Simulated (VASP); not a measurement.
# KCl (P6_3/mmc) in VASP: settings compared, part 2 of 2

VASP 6.6.1. Earlier steps stand in the parts before.

## (6) Single point, PBE

Input file INCAR:

```
SYSTEM = KCl
PREC = Accurate
ENCUT = 500
EDIFF = 1E-6
ISMEAR = 0
SIGMA = 0.01
LREAL = .FALSE.
LASPH = .TRUE.
NELM = 120
ALGO = Normal
ISIF = 2
LWAVE = .FALSE.
LCHARG = .FALSE.
GGA = PE
NBANDS = 24
GGA_COMPAT = .FALSE.
```

Input file KPOINTS:

```
Automatic mesh
0
G
  6 6 2
  0 0 0
```

Input file POSCAR:

```
KCl
1.0
    4.3400788661      0.0000000000      0.0000000000
   -2.1700394331      3.7586185525      0.0000000000
    0.0000000000      0.0000000000      7.6359739997
K Cl
2 2
Direct
    0.0000000000      0.0000000000      0.0000000000
    0.0000000000      0.0000000000      0.5000000000
    0.3333333333      0.6666666667      0.2500000000
    0.6666666667      0.3333333333      0.7500000000
```

Potentials or basis: VASP PAW PBE potentials, release 64 (K_sv, Cl).

The run is started by

```bash
cat potpaw_PBE.64/K_sv/POTCAR potpaw_PBE.64/Cl/POTCAR > POTCAR
mpirun -np 1 vasp_std > vasp.out
```

OUTCAR:

```text
SYSTEM = KCl
   PREC = Accurate
   ENCUT = 500
   EDIFF = 1E-6
   ISMEAR = 0
   LREAL = .FALSE.
   LASPH = .TRUE.
   NELM = 120
   ISIF = 2
   GGA = PE

 ion  position               nearest neighbor table
   1  0.000  0.000  0.000-   3 3.15   4 3.15   4 3.15   3 3.15   4 3.15   3 3.15
   2  0.000  0.000  0.500-   3 3.15   4 3.15   4 3.15   3 3.15   4 3.15   3 3.15
   3  0.333  0.667  0.250-   1 3.15   2 3.15   1 3.15   2 3.15   1 3.15   2 3.15
   4  0.667  0.333  0.750-   1 3.15   2 3.15   1 3.15   2 3.15   1 3.15   2 3.15

  LATTYP: Found a hexagonal cell.
 ALAT       =     4.3400788661
 C/A-ratio  =     1.7594090419

  Lattice vectors:

 A1 = (   4.3400788661,   0.0000000000,   0.0000000000)
 A2 = (  -2.1700394331,   3.7586185525,   0.0000000000)
 A3 = (   0.0000000000,   0.0000000000,   7.6359739997)

Analysis of symmetry for initial positions (statically):
=====================================================================
 Subroutine PRICEL returns:
 Original cell was already a primitive cell.

 Routine SETGRP: Setting up the symmetry group for a
 hexagonal supercell.

 Subroutine GETGRP returns: Found 24 space group operations
 (whereof 12 operations were pure point group operations)
 out of a pool of 24 trial point group operations.

The static configuration has the point symmetry D_3d.
 The point group associated with its full space group is D_6h.

Analysis of symmetry for dynamics (positions and initial velocities):
=====================================================================
 Subroutine PRICEL returns:
 Original cell was already a primitive cell.

 Routine SETGRP: Setting up the symmetry group for a
 hexagonal supercell.

 Subroutine GETGRP returns: Found 24 space group operations
 (whereof 12 operations were pure point group operations)
 out of a pool of 24 trial point group operations.

The dynamic configuration has the point symmetry D_3d.
 The point group associated with its full space group is D_6h.

 Subroutine INISYM returns: Found 24 space group operations
 (whereof 12 operations are pure point group operations),
 and found     1 'primitive' translations

----------------------------------------------------------------------------------------

                                     Primitive cell

  volume of cell :     124.5634

  direct lattice vectors                    reciprocal lattice vectors
     4.340078866  0.000000000  0.000000000     0.230410560  0.133027599  0.000000000
    -2.170039433  3.758618553  0.000000000     0.000000000  0.266055197  0.000000000
     0.000000000  0.000000000  7.635974000     0.000000000  0.000000000  0.130959063

  length of vectors
     4.340078866  4.340078866  7.635974000     0.266055197  0.266055197  0.130959063

  position of ions in fractional coordinates (direct lattice)
     0.000000000  0.000000000  0.000000000
     0.000000000  0.000000000  0.500000000
     0.333333333  0.666666667  0.250000000
     0.666666667  0.333333333  0.750000000

  ion indices of the primitive-cell ions
   primitive index   ion index
                 1           1
                 2           2
                 3           3
                 4           4
[... 28 lines left out ...]
            Coordinates               Weight
  0.000000  0.000000  0.000000      1.000000
  0.166667  0.000000  0.000000      6.000000
  0.333333  0.000000  0.000000      6.000000
  0.500000  0.000000  0.000000      3.000000
  0.166667  0.166667  0.000000      6.000000
  0.333333  0.166667  0.000000     12.000000
  0.333333  0.333333  0.000000      2.000000
  0.000000  0.000000  0.500000      1.000000
  0.166667  0.000000  0.500000      6.000000
  0.333333  0.000000  0.500000      6.000000
  0.500000  0.000000  0.500000      3.000000
  0.166667  0.166667  0.500000      6.000000
  0.333333  0.166667  0.500000     12.000000
  0.333333  0.333333  0.500000      2.000000
   k-points           NKPTS =     14   k-points in BZ     NKDIM =     14   number of bands    NBANDS=     24
   number of dos      NEDOS =    301   number of ions     NIONS =      4
   total plane-waves  NPLWV =  57344
   dimension x,y,z NGX =    32 NGY =   32 NGZ =   56
   dimension x,y,z NGXF=    64 NGYF=   64 NGZF=  112
   ions per type =               2   2
   NGX,Y,Z   is equivalent  to a cutoff of  12.26, 12.26, 12.19 a.u.
   NGXF,Y,Z  is equivalent  to a cutoff of  24.52, 24.52, 24.38 a.u.
 SYSTEM =  KCl
   PREC   = accura    normal or accurate (medium, high low for compatibility)
   ISTART =      0    job   : 0-new  1-cont  2-samecut
   ICHARG =      2    charge: 1-file 2-atom 10-const
   ISPIN  =      1    spin polarized calculation?
   LNONCOLLINEAR =      F non collinear calculations
   LSORBIT =      F    spin-orbit coupling
   LASPH  =      T    aspherical Exc in radial PAW
   ENCUT  =  500.0 eV  36.75 Ry    6.06 a.u.   7.91  7.91 13.92*2*pi/ulx,y,z
   NELM   =    120;   NELMIN=  2; NELMDL= -5     # of ELM steps
   EDIFF  = 0.1E-05   stopping-criterion for ELM
   LREAL  =      F    real-space projection
   EDIFFG = 0.1E-04   stopping-criterion for IOM
   NSW    =      0    number of steps for IOM
   IBRION =     -1    ionic relax: 0-MD 1-quasi-New 2-CG
   NFREE  =      0    steps in history (QN), initial steepest desc. (CG)
   ISIF   =      2    stress and relaxation
   ISYM   =      2    0-nonsym 1-usesym 2-fastsym
   POTIM  = 0.5000    time-step for ionic-motion
   TEBEG  =    0.0;   TEEND  =   0.0 temperature during run
   PSTRESS=    0.0 pullay stress
   NELECT =      32.0000    total number of electrons
   NUPDOWN=      -1.0000    fix difference up-down
   EMIN   =  10.00;   EMAX   =-10.00  energy-range for DOS
   EFERMI =   0.00;   METHOD = LEGACY
   ISMEAR =     0;   SIGMA  =   0.01  broadening in eV -4-tet -1-fermi 0-gaus
   EFERMI_NEDOS =   21; number of points for ismear=-14 and -15
   IALGO  =     38    algorithm
   IMIX   =      4    mixing-type and parameters
     AMIX     =   0.40;   BMIX     =  1.00
     AMIX_MAG =   1.60;   BMIX_MAG =  1.00
  volume/ion in A,a.u.               =      31.14       210.15
  Fermi-wavevector in a.u.,A,eV,Ry     =   1.040706  1.966649 14.736048  1.083069
  Thomas-Fermi vector in A             =   2.175294
   LORBIT       =      0    0 simple, 1 ext, 2 COOP (PROOUT), +10 PAW based schemes
   GGA     = PE    functional components
   LHFCALC =     F    Hartree Fock is set to
   AEXX    =    0.0000 exact exchange contribution
   IVDW    =     0    specifies the selected vdW correction
   LEPSILON=     F    determine dielectric tensor
   LRPA    =     F    only Hartree local field effects (RPA)
 non-spin polarized calculation
 Gauss-broadening in eV      SIGMA  =   0.01
  energy-cutoff  :      500.00
  volume of cell :      124.56
 maximum number of plane-waves:      3198
 NGX is ok and might be reduce to    32

 number of electron      32.0000002 magnetization

 Free energy of the ion-electron system (eV)
  ---------------------------------------------------
  ext. energy  EPLUGINS =         0.00000000
  ---------------------------------------------------
  free energy    TOTEN  =       -13.49257640 eV

  energy without entropy =      -13.49257640  energy(sigma->0) =      -13.49257640

 E-fermi :  -1.7074     XC(G=0):  -7.5383

 val. band max:       -1.7698131402   @ k =   0.0000   0.0000   0.0000
 cond. band min:       3.3544300122   @ k =   0.0000   0.0000   0.0000
 fundamental gap:      5.1242431523
 Fermi energy:        -1.7074051984

 k-point     1 :       0.0000    0.0000    0.0000
  band No.  band energies     occupation
      1     -29.1384      2.00000
      2     -29.1172      2.00000
      3     -14.1982      2.00000
      4     -13.9437      2.00000
      5     -12.5997      2.00000
      6     -12.5997      2.00000
[... 367 lines left out ...]
     23       8.1446      0.00000
     24       8.1507      0.00000

------------------------ aborting loop because EDIFF is reached ----------------------------------------

  FORCE on cell =-STRESS in cart. coord.  units (eV):
  Direction    XX          YY          ZZ          XY          YZ          ZX
  --------------------------------------------------------------------------------------
  -------------------------------------------------------------------------------------
  Total        0.6154222      0.6154222      0.6533211     -0.0000000     -0.0000000      0.0000000
  in kB        7.9157752      7.9157752      8.4032440     -0.0000000     -0.0000000      0.0000000
  external PRESSURE =       8.0782648 kB  Pullay stress =       0.0000000 kB

 VOLUME and BASIS-vectors are now :
 -----------------------------------------------------------------------------
  energy-cutoff  :      500.00
  volume of cell :      124.56
      direct lattice vectors                 reciprocal lattice vectors
     4.340078866  0.000000000  0.000000000     0.230410560  0.133027599  0.000000000
    -2.170039433  3.758618553  0.000000000     0.000000000  0.266055197  0.000000000
     0.000000000  0.000000000  7.635974000     0.000000000  0.000000000  0.130959063

 POSITION                                       TOTAL-FORCE (eV/Angst)
 -----------------------------------------------------------------------------------
      0.00000      0.00000      0.00000         0.000000      0.000000      0.000000
      0.00000      0.00000      3.81799         0.000000      0.000000      0.000000
     -0.00000      2.50575      1.90899        -0.000000      0.000000      0.000000
      2.17004      1.25287      5.72698        -0.000000     -0.000000     -0.000000
 -----------------------------------------------------------------------------------
    total drift:                                0.000000     -0.000000      0.000000

  FREE ENERGIE OF THE ION-ELECTRON SYSTEM (eV)
  ---------------------------------------------------
  free  energy   TOTEN  =       -13.4925763952 eV

  energy  without entropy=      -13.4925763952  energy(sigma->0) =      -13.49257640
```

OSZICAR:

```text
N       E                     dE             d eps       ncg     rms          rms(c)
DAV:   1     0.229166273721E+03    0.22917E+03   -0.14114E+04   672   0.115E+03
DAV:   2     0.226253655337E+01   -0.22690E+03   -0.21699E+03   896   0.302E+02
DAV:   3    -0.137432248341E+02   -0.16006E+02   -0.15935E+02  1120   0.685E+01
DAV:   4    -0.140778377743E+02   -0.33461E+00   -0.33408E+00   960   0.982E+00
DAV:   5    -0.140921539525E+02   -0.14316E-01   -0.14315E-01  1000   0.162E+00    0.472E+00
DAV:   6    -0.134981808716E+02    0.59397E+00   -0.10917E+00   840   0.416E+00    0.383E+00
DAV:   7    -0.134638019404E+02    0.34379E-01   -0.29490E-01   840   0.232E+00    0.240E+00
DAV:   8    -0.134907937100E+02   -0.26992E-01   -0.61886E-02   928   0.136E+00    0.434E-01
DAV:   9    -0.134907641928E+02    0.29517E-04   -0.61952E-03   888   0.357E-01    0.130E-01
DAV:  10    -0.134925263679E+02   -0.17622E-02   -0.19040E-03   744   0.257E-01    0.247E-02
DAV:  11    -0.134925610971E+02   -0.34729E-04   -0.71362E-05  1096   0.393E-02    0.114E-02
DAV:  12    -0.134925764473E+02   -0.15350E-04   -0.23954E-05   776   0.243E-02    0.957E-03
DAV:  13    -0.134925763952E+02    0.52097E-07   -0.30010E-06   768   0.101E-02
   1 F= -.13492576E+02 E0= -.13492576E+02  d E =-.190723E-20
```

Wall time 59 s (1 thread of Intel Xeon 8259CL, shared host); peak memory 0.23 GiB.

What came out:

| Item | Value |
| --- | --- |
| Free energy | -13.4926 eV |
| Pressure | 0.8 GPa |
| Band gap on the k mesh | 5.12 eV |

## (7) Overview

```csv
level,smearing,gap on the mesh (eV),pressure (GPa)
PBE+D3(BJ),gaussian 0.01 eV,5.12,-0.2
PBE,methfessel-paxton 0.5 eV,5.14,0.7
PBEsol,gaussian 0.01 eV,4.97,-0.3
PBE,gaussian 0.2 eV,5.12,0.8
PBE,gaussian 0.01 eV,5.12,0.8
```

Alike in all rows: task single point; potentials or basis VASP PAW PBE potentials, release 64 (K_sv, Cl); no spin polarisation; cell as given; k mesh 6 × 6 × 2; cutoff (eV) 500.

On the cell as given the gap runs from 4.97 eV (PBEsol) to 5.14 eV (PBE). The pressure there spans -0.3 GPa (PBEsol) to 0.8 GPa (PBE); a positive pressure means that this level wants a larger cell, a negative one a smaller.

Caveats: the PAW data sets were made with another functional, which shifts forces and pressure a little (at least some runs).

Total energies depend on the potentials used, so only differences within one code and one set of settings carry meaning.
